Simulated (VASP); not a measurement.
The system is HgTe.

```
Hg Te
1.0
     0.00000    3.19660    3.19660
     3.19660    0.00000    3.19660
     3.19660    3.19660    0.00000
Hg Te
1 1
Direct
  0.00000 0.00000 0.00000
  0.75000 0.75000 0.75000
```

| Item | Value |
| --- | --- |
| Program | VASP 6.6.1 |
| Task | relaxation of cell and atoms |
| Functional | PBEsol |
| Potentials or basis | VASP PAW PBE potentials, release 64 (Hg, Te) |
| Cutoff | 500 eV |
| k mesh | 6 × 6 × 6 |
| Occupations | fermi-dirac, width 0.03 eV |
| Spin | no spin polarisation |

At the start: pressure 2.8 GPa; volume 32.66 Å³/atom.

Task: Where does the relaxation end?

Result: Over 3 steps the energy falls by 16.4 meV/atom and the volume is 34.63 Å³/atom (+6.0 %); space group F-43m (No. 216, to 0.1 Å) before and after.

Step by step:
```tsv
step	energy change (eV)	largest force (eV/Å)	pressure (GPa)	volume (Å³)
1	0.0000	0.0000	2.84	65.33
2	-0.0278	0.0000	-0.94	70.95
3	-0.0329	0.0000	0.01	69.26
```

Final structure:
```cif
data_structure
_symmetry_space_group_name_H-M 'P 1'
_symmetry_Int_Tables_number 1
_cell_length_a 4.6096
_cell_length_b 4.6096
_cell_length_c 4.6096
_cell_angle_alpha 60.000
_cell_angle_beta 60.000
_cell_angle_gamma 60.000
_cell_volume 69.26
loop_
_atom_site_label
_atom_site_type_symbol
_atom_site_fract_x
_atom_site_fract_y
_atom_site_fract_z
_atom_site_occupancy
Hg1 Hg 0.00000 0.00000 0.00000 1
Te1 Te 0.75000 0.75000 0.75000 1
```

Caveat: the PAW data sets were made with another functional, which shifts forces and pressure a little.

Time and hardware: the PBEsol cell relaxation behind this (2 atoms in its input) needed 54 s of wall time on one MPI rank of Intel Xeon (Emerald Rapids). The command was `mpirun -np 1 vasp_std > vasp.out`. The host was shared with other jobs, which can slow a run.
